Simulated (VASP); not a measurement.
NaF:

```
Na F
1.0
     0.00000    2.29717    2.29717
     2.29717    0.00000    2.29717
     2.29717    2.29717    0.00000
Na F
1 1
Direct
  0.00000 0.00000 0.00000
  0.50000 0.50000 0.50000
```

Base run:

| Item | Value |
| --- | --- |
| Program | VASP 6.6.1 |
| Functional | PBEsol |
| Potentials or basis | VASP PAW PBE potentials, release 64 (Na_pv, F) |
| Cutoff | 600 eV |
| k mesh | 6 × 6 × 6 |
| Occupations | gaussian, width 0.01 eV |
| Spin | no spin polarisation |

Its results: band gap on the k mesh 6.30 eV; pressure 1.0 GPa.

The run is repeated on the same cell with these changes: functional from PBEsol to LDA; potentials or basis from VASP PAW PBE potentials, release 64 (Na_pv, F) to VASP PAW LDA potentials, release 64 (Na_pv, F). What comes out?

Band gap on the k mesh 6.10 eV; pressure -3.4 GPa.

Caveats: the PAW data sets were made with another functional, which shifts forces and pressure a little (at least some runs); the cell stands under tension (at least some runs).

Wall-clock times with 2 atoms in the input: LDA single point, 3.9 s on one MPI rank of Intel Xeon (Emerald Rapids); PBEsol single point, 11 s on one MPI rank of Intel Xeon 8481C. Launch command: `mpirun -np 1 vasp_std > vasp.out`. Each time covers all that its run computed. The hosts were shared, so the times are rough.
